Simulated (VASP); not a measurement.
Input of a VASP 6.6.1 run:

Contents of INCAR:

```
ALGO = Normal ; DIPOL = 0.5 0.5 0.298
EDIFF = 1E-6 ; ENCUT = 520
GGA = PS ; IDIPOL = 3
ISIF = 2 ; ISMEAR = -1
LASPH = T ; LCHARG = T
LDIPOL = T ; LELF = T
LREAL = F ; LVACPOTAV = T
LVHAR = T ; LWAVE = F
NBANDS = 20 ; NELM = 60
PREC = Accurate ; SIGMA = 0.02
```

File KPOINTS:

```
k-points
0
Gamma
  12 12 1
```

File POSCAR:

```
WSO
1.0
    2.9715989163      0.0000000000      0.0000000000
   -1.4857994582      2.5734801514      0.0000000000
    0.0000000000      0.0000000000     30.2124244000
W O S
1 1 1
Direct
    0.3333333333      0.6666666667      0.3030908377
    0.6666666667      0.3333333333      0.3414183072
    0.6666666667      0.3333333333      0.2491629299
```

Potentials or basis: VASP PAW PBE potentials, release 64 (W_sv, O, S).

Run with:

```console
$ cat potpaw_PBE.64/W_sv/POTCAR potpaw_PBE.64/O/POTCAR potpaw_PBE.64/S/POTCAR > POTCAR
$ mpirun -np 1 vasp_std > vasp.out
```

Question: What does it give for the band gap on the k mesh?

Answer: 1.66 eV (least direct gap 2.45 eV).

Question: Estimate the largest force.

Answer: 0.161 eV/Å.

Forces in eV/Å, atoms in the order of the input:
```
W    0.000  0.000 -0.133
O    0.000  0.000  0.161
S    0.000  0.000 -0.028
```

Caveat: the PAW data sets were made with another functional, which shifts forces and pressure a little; spin-orbit coupling is left out, which moves the levels of the heavy elements.

The PBEsol single point behind this (3 atoms in its input) took 4.5 min of wall time on one MPI rank of Intel Xeon 8259CL. The host was shared with other jobs.
